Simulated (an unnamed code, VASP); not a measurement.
## Li: VASP beside the unnamed code

The input POSCAR:

```
Li
1.0
    3.0570257715      0.0000000000      0.0000000000
   -1.5285128857      2.6474619781      0.0000000000
    0.0000000000      0.0000000000      9.9619416354
Li
4
Direct
    1.0000000000      1.0000000000      1.0000000000
    1.0000000000      1.0000000000      0.5000000000
    0.3333333333      0.6666666667      0.2500000000
    0.6666666667      0.3333333333      0.7500000000
```

File INCAR.step1:

```
SYSTEM = Li
PREC     = Accurate       ! precision mode
ENCUT    = 830            ! plane-wave cutoff, eV
ISMEAR   = -1             ! smearing method
SIGMA    = 0.1            ! smearing width, eV
LREAL    = .FALSE.        ! projectors in reciprocal space
LASPH    = .TRUE.         ! aspherical terms in the spheres
NELM     = 120            ! most SCF steps
NBANDS   = 14             ! bands
GGA      = PE             ! functional
ALGO     = Normal         ! electronic algorithm
EDIFF    = 1E-5           ! SCF threshold, eV
LWAVE    = .TRUE.         ! write WAVECAR
LCHARG   = .FALSE.        ! write CHGCAR
GGA_COMPAT= .FALSE.
```

Contents of INCAR.step2:

```
SYSTEM = Li
PREC     = Accurate       ! precision mode
ENCUT    = 830            ! plane-wave cutoff, eV
EDIFF    = 1E-6           ! SCF threshold, eV
ISMEAR   = -1             ! smearing method
SIGMA    = 0.1            ! smearing width, eV
LREAL    = .FALSE.        ! projectors in reciprocal space
LASPH    = .TRUE.         ! aspherical terms in the spheres
NELM     = 120            ! most SCF steps
ALGO     = Normal         ! electronic algorithm
ISIF     = 2              ! what is computed and relaxed
LWAVE    = .FALSE.        ! write WAVECAR
LCHARG   = .FALSE.        ! write CHGCAR
METAGGA  = R2SCAN         ! meta-GGA
LMIXTAU  = .TRUE.       
NBANDS   = 14             ! bands
ISTART   = 1            
GGA_COMPAT= .FALSE.
```

File KPOINTS:

```
regular mesh
0
G
  13 13 4
  0 0 0
```

Input for the unnamed code:

```yaml
crystal:
  lattice:
    - [3.0570257715, 0.0, 0.0]
    - [-1.5285128857, 2.6474619781, 0.0]
    - [0.0, 0.0, 9.9619416354]
  atoms:
    - { symbol: Li, position: [1.0, 1.0, 1.0] }
    - { symbol: Li, position: [1.0, 1.0, 0.5] }
    - { symbol: Li, position: [0.3333333333, 0.6666666667, 0.25] }
    - { symbol: Li, position: [0.6666666667, 0.3333333333, 0.75] }
hamiltonian:
  xc: r2scan
  pseudopotentials:
    kind: paw
    paw:
      Li: "pseudopotentials/Li.paw"
basis:
  ecutwfc: 500
  fft_grid_basis: typed
kpoints:
  mp_grid: { grid: [13, 13, 4], shift: [0, 0, 0] }
magnetization:
  spin_polarized: false
scf:
  occupations: { method: fermi_dirac, width: 0.1 }
  lower_state_search: "off"
output:
  stress: true
```

Alike in both runs: task single point; functional r2SCAN; k mesh 13 × 13 × 4; occupations fermi-dirac, width 0.1 eV; no spin polarisation.

|  | VASP | unnamed code |
| --- | --- | --- |
| version | VASP 6.6.1 | unnamed code |
| potentials or method | VASP PAW PBE potentials, release 64 (Li_sv) | plane waves (500 eV) with PAW, scalar-relativistic |
| plane-wave cutoff (eV) | 830 | 500 |
| valence electrons in the cell | 12 | 12 |

|  | VASP | unnamed code | unnamed code less VASP |
| --- | --- | --- | --- |
| pressure (GPa) | 0.2 | 0.6 | +0.35 |
| traceless stress, the component that is largest in VASP (GPa) | 0.01 | 0.08 | +0.063 |

VASP's potentials were made for PBE, not for r2SCAN.

How long it took:

- unnamed code: 10 s of wall time on 1 thread of an Intel Xeon Platinum 8259CL (Skylake/Cascade Lake), started by `dft run input.yaml --threads 1 --pin off --max-ram 3584MiB --backend cpu --events-out ev --progress --plain --runs-dir out`.

Each time is that of a single run on a host shared with other jobs, which can slow it. A time includes anything else that the run computed. The unnamed code was a development build. These times show the scale of the cost.
